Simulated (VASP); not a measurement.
# Cl (Pm-3m) in VASP: notebook

Runs on Cl. Level: PBE. Tasks: electric field gradients.

Everything below comes from runs of VASP 6.6.1. Logs are shortened: lines on timing, memory, paths and dates and some standing lists are left out, and cuts for length are marked.

### Step 1. The cell of the first run

Symmetry: Pm-3m, No. 221, cubic system. The conventional cell has a = 2.812 Å, b = 2.812 Å, c = 2.812 Å, α = 90.00°, β = 90.00°, γ = 90.00°. Cl (site symmetry m-3m) has 6 Cl at 2.81 Å within 3.7 Å.

### Step 2. Electric field gradients, PBE (22.23 Å³/atom)

INCAR

```
  PREC = Accurate
  ENCUT = 520
  EDIFF = 1E-8
  ISMEAR = -1
  SIGMA = 0.05
  LREAL = False
  LASPH = True
  NELM = 60
  ALGO = Normal
  ISIF = 2
  LWAVE = False
  LCHARG = False
  GGA = PE
  LEFG = True
  NBANDS = 10
```

KPOINTS

```
regular mesh
0
Gamma
  18 18 18
```

POSCAR

```
Cl
1.0
    2.8119661091      0.0000000000      0.0000000000
    0.0000000000      2.8119661091      0.0000000000
    0.0000000000      0.0000000000      2.8119661091
Cl
1
Direct
    0.0000000000      0.0000000000      0.0000000000
```

Potentials or basis: VASP PAW PBE potentials, release 64 (Cl).

On the command line:

```console
$ cat potpaw_PBE.64/Cl/POTCAR > POTCAR
$ mpirun -np 1 vasp_std > vasp.out
```

OUTCAR:

```text
PREC = Accurate
   ENCUT = 520
   EDIFF = 1E-8
   ISMEAR = -1
   LREAL = False
   LASPH = True
   NELM = 60
   ISIF = 2
   GGA = PE

 ion  position               nearest neighbor table
   1  0.000  0.000  0.000-

  LATTYP: Found a simple cubic cell.
 ALAT       =     2.8119661091

  Lattice vectors:

 A1 = (   2.8119661091,   0.0000000000,   0.0000000000)
 A2 = (   0.0000000000,   2.8119661091,   0.0000000000)
 A3 = (   0.0000000000,   0.0000000000,   2.8119661091)

Analysis of symmetry for initial positions (statically):
=====================================================================
 Subroutine PRICEL returns:
 Original cell was already a primitive cell.

 Routine SETGRP: Setting up the symmetry group for a
 simple cubic supercell.

 Subroutine GETGRP returns: Found 48 space group operations
 (whereof 48 operations were pure point group operations)
 out of a pool of 48 trial point group operations.

The static configuration has the point symmetry O_h .

Analysis of symmetry for dynamics (positions and initial velocities):
=====================================================================
 Subroutine PRICEL returns:
 Original cell was already a primitive cell.

 Routine SETGRP: Setting up the symmetry group for a
 simple cubic supercell.

 Subroutine GETGRP returns: Found 48 space group operations
 (whereof 48 operations were pure point group operations)
 out of a pool of 48 trial point group operations.

The dynamic configuration has the point symmetry O_h .

 Subroutine INISYM returns: Found 48 space group operations
 (whereof 48 operations are pure point group operations),
 and found     1 'primitive' translations

----------------------------------------------------------------------------------------

                                     Primitive cell

  volume of cell :      22.2346

  direct lattice vectors                    reciprocal lattice vectors
     2.811966109  0.000000000  0.000000000     0.355623063  0.000000000  0.000000000
     0.000000000  2.811966109  0.000000000     0.000000000  0.355623063  0.000000000
     0.000000000  0.000000000  2.811966109     0.000000000  0.000000000  0.355623063

  length of vectors
     2.811966109  2.811966109  2.811966109     0.355623063  0.355623063  0.355623063

  position of ions in fractional coordinates (direct lattice)
     0.000000000  0.000000000  0.000000000

  ion indices of the primitive-cell ions
   primitive index   ion index
                 1           1

----------------------------------------------------------------------------------------

 KPOINTS: regular mesh

Automatic generation of k-mesh.
 Grid dimensions read from file:
 generate k-points for:   18   18   18

 Generating k-lattice:

  Cartesian coordinates                     Fractional coordinates (reciprocal lattice)
     0.019756837  0.000000000  0.000000000     0.055555556  0.000000000  0.000000000
     0.000000000  0.019756837  0.000000000     0.000000000  0.055555556  0.000000000
     0.000000000  0.000000000  0.019756837     0.000000000  0.000000000  0.055555556

  Length of vectors
     0.019756837  0.019756837  0.019756837

  Shift w.r.t. Gamma in fractional coordinates (k-lattice)
     0.000000000  0.000000000  0.000000000

 Subroutine IBZKPT returns following result:
 ===========================================

 Found    220 irreducible k-points:

 Following reciprocal coordinates:
            Coordinates               Weight
  0.000000  0.000000  0.000000      1.000000
  0.055556  0.000000  0.000000      6.000000
  0.111111  0.000000  0.000000      6.000000
  0.166667  0.000000  0.000000      6.000000
  0.222222  0.000000  0.000000      6.000000
  0.277778  0.000000  0.000000      6.000000
[... 16 lines left out ...]
  0.277778  0.111111  0.000000     24.000000
  0.333333  0.111111  0.000000     24.000000
 [... further k-points ...]
   k-points           NKPTS =    220   k-points in BZ     NKDIM =    220   number of bands    NBANDS=     10
   number of dos      NEDOS =    301   number of ions     NIONS =      1
   total plane-waves  NPLWV =  13824
   dimension x,y,z NGX =    24 NGY =   24 NGZ =   24
   dimension x,y,z NGXF=    48 NGYF=   48 NGZF=   48
   ions per type =               1
   NGX,Y,Z   is equivalent  to a cutoff of  14.19, 14.19, 14.19 a.u.
   NGXF,Y,Z  is equivalent  to a cutoff of  28.38, 28.38, 28.38 a.u.
 SYSTEM =  unknown system
   PREC   = accura    normal or accurate (medium, high low for compatibility)
   ISTART =      0    job   : 0-new  1-cont  2-samecut
   ICHARG =      2    charge: 1-file 2-atom 10-const
   ISPIN  =      1    spin polarized calculation?
   LNONCOLLINEAR =      F non collinear calculations
   LSORBIT =      F    spin-orbit coupling
   LASPH  =      T    aspherical Exc in radial PAW
   ENCUT  =  520.0 eV  38.22 Ry    6.18 a.u.   5.23  5.23  5.23*2*pi/ulx,y,z
   NELM   =     60;   NELMIN=  2; NELMDL= -5     # of ELM steps
   EDIFF  = 0.1E-07   stopping-criterion for ELM
   LREAL  =      F    real-space projection
   EDIFFG = 0.1E-06   stopping-criterion for IOM
   NSW    =      0    number of steps for IOM
   IBRION =     -1    ionic relax: 0-MD 1-quasi-New 2-CG
   NFREE  =      0    steps in history (QN), initial steepest desc. (CG)
   ISIF   =      2    stress and relaxation
   ISYM   =      2    0-nonsym 1-usesym 2-fastsym
   POTIM  = 0.5000    time-step for ionic-motion
   TEBEG  =    0.0;   TEEND  =   0.0 temperature during run
   PSTRESS=    0.0 pullay stress
   NELECT =       7.0000    total number of electrons
   NUPDOWN=      -1.0000    fix difference up-down
   EMIN   =  10.00;   EMAX   =-10.00  energy-range for DOS
   EFERMI =   0.00;   METHOD = LEGACY
   ISMEAR =    -1;   SIGMA  =   0.05  broadening in eV -4-tet -1-fermi 0-gaus
   EFERMI_NEDOS =   21; number of points for ismear=-14 and -15
   IALGO  =     38    algorithm
   IMIX   =      4    mixing-type and parameters
     AMIX     =   0.40;   BMIX     =  1.00
     AMIX_MAG =   1.60;   BMIX_MAG =  1.00
  volume/ion in A,a.u.               =      22.23       150.05
  Fermi-wavevector in a.u.,A,eV,Ry     =   1.113689  2.104568 16.875362  1.240304
  Thomas-Fermi vector in A             =   2.250277
   LORBIT       =      0    0 simple, 1 ext, 2 COOP (PROOUT), +10 PAW based schemes
   GGA     = PE    functional components
   LHFCALC =     F    Hartree Fock is set to
   AEXX    =    0.0000 exact exchange contribution
   IVDW    =     0    specifies the selected vdW correction
   LEPSILON=     F    determine dielectric tensor
   LRPA    =     F    only Hartree local field effects (RPA)
 non-spin polarized calculation
  energy-cutoff  :      520.00
  volume of cell :       22.23
 maximum number of plane-waves:       624
 NGX is ok and might be reduce to    24
   NGX = 11   NGY = 11   NGZ = 11

 number of electron       7.0000000 magnetization

 Free energy of the ion-electron system (eV)
  ---------------------------------------------------
  ext. energy  EPLUGINS =         0.00000000
  ---------------------------------------------------
  free energy    TOTEN  =        -1.17136411 eV

  energy without entropy =       -1.16153604  energy(sigma->0) =       -1.16645007

 E-fermi :   1.9790     XC(G=0):  -9.1383

 val. band max:        1.9787237777   @ k =   0.1111   0.1111   0.0000
 cond. band min:       1.9910937430   @ k =   0.1667   0.0000   0.0000
 fundamental gap:      0.0123699652
 Fermi energy:         1.9790033578

 k-point     1 :       0.0000    0.0000    0.0000
  band No.  band energies     occupation
      1     -14.1250      2.00000
      2       1.8387      1.88594
      3       1.8387      1.88594
      4       1.8387      1.88594
      5      10.3459      0.00000
      6      12.0826      0.00000
      7      12.0826      0.00000
      8      22.9307      0.00000
      9      22.9307      0.00000
     10      22.9307      0.00000

 k-point     2 :       0.0556    0.0000    0.0000
  band No.  band energies     occupation
      1     -14.0949      2.00000
      2       1.6025      1.99893
      3       1.8567      1.84044
      4       1.8567      1.84044
      5      10.4775      0.00000
      6      12.1197      0.00000
      7      12.3071      0.00000
      8      22.5464      0.00000
      9      22.5464      0.00000
     10      22.9508      0.00000

 k-point     3 :       0.1111    0.0000    0.0000
  band No.  band energies     occupation
      1     -14.0064      2.00000
      2       0.9818      2.00000
      3       1.9091      1.60370
      4       1.9091      1.60370
      5      10.7752      0.00000
      6      12.2293      0.00000
      7      12.9765      0.00000
      8      21.6816      0.00000
      9      21.6816      0.00000
     10      23.0093      0.00000

 k-point     4 :       0.1667    0.0000    0.0000
  band No.  band energies     occupation
      1     -13.8654      2.00000
      2       0.1509      2.00000
      3       1.9911      0.87968
      4       1.9911      0.87968
      5      11.1294      0.00000
      6      12.4052      0.00000
      7      13.9798      0.00000
      8      20.6851      0.00000
      9      20.6851      0.00000
     10      23.1009      0.00000
[... 222 lines left out ...]
 k-point    22 :       0.2222    0.1111    0.0000
  band No.  band energies     occupation
      1     -13.5659      2.00000
      2      -0.6440      2.00000
      3       1.2890      2.00000
      4       2.1620      0.05016
      5      11.9082      0.00000
      6      13.3161      0.00000
      7      15.1679      0.00000
      8      18.7044      0.00000
      9      19.8057      0.00000
     10      22.1794      0.00000

 k-point    23 :       0.2778    0.1111    0.0000
  band No.  band energies     occupation
      1     -13.3584      2.00000
      2      -1.4935      2.00000
      3       1.4255      1.99997
      4       2.2746      0.00540
      5      12.2984      0.00000
      6      13.5523      0.00000
      7      15.7007      0.00000
      8      18.3753      0.00000
      9      18.9670      0.00000
     10      22.3264      0.00000

 k-point    24 :       0.3333    0.1111    0.0000
  band No.  band energies     occupation
      1     -13.1478      2.00000
      2      -2.2366      2.00000
      3       1.5598      1.99954
      4       2.3843      0.00060
      5      12.7182      0.00000
      6      13.7778      0.00000
      7      15.5813      0.00000
      8      18.2661      0.00000
      9      18.4260      0.00000
     10      22.4787      0.00000

 [... further k-points ...]

------------------------ aborting loop because EDIFF is reached ----------------------------------------

  FORCE on cell =-STRESS in cart. coord.  units (eV):
  Direction    XX          YY          ZZ          XY          YZ          ZX
  --------------------------------------------------------------------------------------
  -------------------------------------------------------------------------------------
  Total        0.2664413      0.2664413      0.2664413     -0.0000000     -0.0000000      0.0000000
  in kB       19.1991471     19.1991471     19.1991471     -0.0000000     -0.0000000      0.0000000
  external PRESSURE =      19.1991471 kB  Pullay stress =       0.0000000 kB

 VOLUME and BASIS-vectors are now :
 -----------------------------------------------------------------------------
  energy-cutoff  :      520.00
  volume of cell :       22.23
      direct lattice vectors                 reciprocal lattice vectors
     2.811966109  0.000000000  0.000000000     0.355623063  0.000000000  0.000000000
     0.000000000  2.811966109  0.000000000     0.000000000  0.355623063  0.000000000
     0.000000000  0.000000000  2.811966109     0.000000000  0.000000000  0.355623063

 POSITION                                       TOTAL-FORCE (eV/Angst)
 -----------------------------------------------------------------------------------
      0.00000      0.00000      0.00000         0.000000      0.000000      0.000000
 -----------------------------------------------------------------------------------
    total drift:                                0.000000     -0.000000     -0.000000

  FREE ENERGIE OF THE ION-ELECTRON SYSTEM (eV)
  ---------------------------------------------------
  free  energy   TOTEN  =        -1.1713641067 eV

  energy  without entropy=       -1.1615360354  energy(sigma->0) =       -1.16645007

 Electric field gradients (V/A^2)
---------------------------------------------------------------------
 ion       V_xx      V_yy      V_zz      V_xy      V_xz      V_yz
---------------------------------------------------------------------
   1       0.000     0.000    -0.000     0.000    -0.000    -0.000
---------------------------------------------------------------------

 Electric field gradients after diagonalization (V/A^2)
 (convention: |V_zz| > |V_xx| > |V_yy|)
----------------------------------------------------------------------
 ion       V_xx      V_yy      V_zz     asymmetry (V_yy - V_xx)/ V_zz
----------------------------------------------------------------------
   1       0.000     0.000    -0.000       0.468
----------------------------------------------------------------------

           NMR quadrupolar parameters

 Cq : quadrupolar parameter    Cq=e*Q*V_zz/h
 eta: asymmetry parameters     (V_yy - V_xx)/ V_zz
 Q  : nuclear electric quadrupole moment in mb (millibarn)
----------------------------------------------------------------------
 ion       Cq(MHz)       eta       Q (mb)
----------------------------------------------------------------------
   1      -0.000       0.468       1.000
----------------------------------------------------------------------
```

It took 21 s on 1 thread of Oxide Virtual Turin-like, shared host; peak memory 0.13 GiB.

Results:

```yaml
Free_energy: -1.1714 eV
Pressure: 1.9 GPa
Band_gap_on_the_k_mesh: zero (an odd number of electrons rules out a gap without spin polarisation)
Largest_electric_field_gradient_by_atom: under 0.05 V/Å² on every atom
```

Levels at points of the mesh, in eV from the Fermi level:
```tsv
k point	band 2	band 3	band 4	band 5	band 6	band 7
(0.00, 0.00, 0.00)	-0.14	-0.14	-0.14	8.37	10.10	10.10
(0.50, 0.00, 0.00)	-5.41	0.52	0.52	11.69	11.90	13.48
(0.50, 0.50, 0.00)	-4.19	-4.19	1.10	6.30	13.68	16.64
(0.50, 0.50, 0.50)	-3.18	-3.18	-3.18	8.82	8.82	8.82
```

Caveat: an odd number of electrons without spin polarisation forces a metal; a magnetic or distorted state may lie lower.

### Step 3. Electric field gradients, PBE (22.82 Å³/atom)

This run uses another cell than the first one, of 22.82 Å³/atom.

INCAR

```
PREC = Accurate
ENCUT = 520
EDIFF = 1E-8
ISMEAR = -1
SIGMA = 0.05
LREAL = F
LASPH = T
NELM = 80
ALGO = Normal
ISIF = 2
LWAVE = F
LCHARG = F
GGA = PE
LEFG = T
NBANDS = 10
```

KPOINTS

```
Automatic mesh
0
Gamma
  18 18 18
```

POSCAR

```
Cl
1.0
    2.8364192157      0.0000000000      0.0000000000
    0.0000000000      2.8364192157      0.0000000000
    0.0000000000      0.0000000000      2.8364192157
Cl
1
Direct
    0.0000000000      0.0000000000      0.0000000000
```

Potentials or basis: VASP PAW PBE potentials, release 64 (Cl).

On the command line:

```console
$ cat potpaw_PBE.64/Cl/POTCAR > POTCAR
$ mpirun -np 1 vasp_std > vasp.out
```

OUTCAR:

```text
PREC = Accurate
   ENCUT = 520
   EDIFF = 1E-8
   ISMEAR = -1
   LREAL = F
   LASPH = T
   NELM = 80
   ISIF = 2
   GGA = PE

 ion  position               nearest neighbor table
   1  0.000  0.000  0.000-

  LATTYP: Found a simple cubic cell.
 ALAT       =     2.8364192157

  Lattice vectors:

 A1 = (   2.8364192157,   0.0000000000,   0.0000000000)
 A2 = (   0.0000000000,   2.8364192157,   0.0000000000)
 A3 = (   0.0000000000,   0.0000000000,   2.8364192157)

Analysis of symmetry for initial positions (statically):
[... 516 lines left out ...]

  FREE ENERGIE OF THE ION-ELECTRON SYSTEM (eV)
  ---------------------------------------------------
  free  energy   TOTEN  =        -1.1766120211 eV

  energy  without entropy=       -1.1662921552  energy(sigma->0) =       -1.17145209

 Electric field gradients (V/A^2)
---------------------------------------------------------------------
 ion       V_xx      V_yy      V_zz      V_xy      V_xz      V_yz
---------------------------------------------------------------------
   1       0.000     0.000    -0.000     0.000     0.000    -0.000
---------------------------------------------------------------------

 Electric field gradients after diagonalization (V/A^2)
 (convention: |V_zz| > |V_xx| > |V_yy|)
----------------------------------------------------------------------
 ion       V_xx      V_yy      V_zz     asymmetry (V_yy - V_xx)/ V_zz
----------------------------------------------------------------------
   1      -0.000     0.000     0.000       0.557
----------------------------------------------------------------------

           NMR quadrupolar parameters

 Cq : quadrupolar parameter    Cq=e*Q*V_zz/h
 eta: asymmetry parameters     (V_yy - V_xx)/ V_zz
 Q  : nuclear electric quadrupole moment in mb (millibarn)
----------------------------------------------------------------------
 ion       Cq(MHz)       eta       Q (mb)
----------------------------------------------------------------------
   1       0.000       0.557       1.000
----------------------------------------------------------------------
```

It took 21 s on 1 thread of Oxide Virtual Turin-like, shared host; peak memory 0.13 GiB.

Results:

* Free energy: -1.1766 eV
* Pressure: 0.8 GPa
* Band gap on the k mesh: zero (an odd number of electrons rules out a gap without spin polarisation)
* Largest electric field gradient by atom: under 0.05 V/Å² on every atom

Levels at points of the mesh, in eV from the Fermi level:
```
           k point  band 1  band 2  band 3  band 4  band 5  band 6  band 7  band 8  band 9
(0.00, 0.00, 0.00)  -15.91   -0.13   -0.13   -0.13    8.29   10.20   10.20   20.81   20.81
(0.50, 0.00, 0.00)  -14.76   -5.20    0.49    0.49   11.75   11.80   13.38   15.18   15.18
(0.50, 0.50, 0.00)  -13.68   -4.03   -4.03    1.04    6.46   13.63   16.60   16.60   18.50
(0.50, 0.50, 0.50)  -12.66   -3.06   -3.06   -3.06    8.93    8.93    8.93   14.32   24.82
```

Caveat: an odd number of electrons without spin polarisation forces a metal; a magnetic or distorted state may lie lower.

The gap in the log of VASP goes by the Fermi energy; the results here count the filled bands.